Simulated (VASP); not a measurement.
A run of VASP 6.6.1:

File POSCAR:

```
SnSe2
1.0
    1.8950116508      1.0940854867      6.0269119653
   -1.8950116508      1.0940854867      6.0269119653
    0.0000000000     -2.1881709734      6.0269119653
Sn Se
1 2
Direct
   -0.0002292479     -0.0002292479     -0.0002292479
    0.4278747019      0.4278747019      0.4278747019
    0.2390212127      0.2390212127      0.2390212127
```

File INCAR.step1:

```
PREC = Accurate ; ENCUT = 550
ISMEAR = -1 ; SIGMA = 0.02
LREAL = False ; LASPH = True
NELM = 120 ; NBANDS = 20
GGA = PE ; ALGO = Normal
EDIFF = 1E-5 ; LWAVE = True
LCHARG = False ; GGA_COMPAT = False
```

The input INCAR.step2:

```
PREC = Accurate ; ENCUT = 550
EDIFF = 1E-6 ; ISMEAR = -1
SIGMA = 0.02 ; LREAL = False
LASPH = True ; NELM = 120
ALGO = Normal ; ISIF = 2
LWAVE = False ; LCHARG = False
METAGGA = R2SCAN ; LMIXTAU = True
NBANDS = 20 ; ISTART = 1
GGA_COMPAT = False
```

Contents of KPOINTS:

```
Automatic mesh
0
Gamma
  6 6 6
```

Potentials or basis: VASP PAW PBE potentials, release 64 (Sn_d, Se).

Command:

```sh
$ cat potpaw_PBE.64/Sn_d/POTCAR potpaw_PBE.64/Se/POTCAR > POTCAR
$ cp INCAR.step1 INCAR
$ mpirun -np 1 vasp_std > vasp.out
$ cp INCAR.step2 INCAR
$ mpirun -np 1 vasp_std > vasp.out
```

Hardware: 1 thread of Intel Xeon 8481C (shared host).

**Question.** How long does it take, and how much memory?

**Answer.** Run time: 4.7 min on 1 thread of Intel Xeon 8481C, with other jobs on the host, peak memory 0.41 GiB. Counts: k points 32.
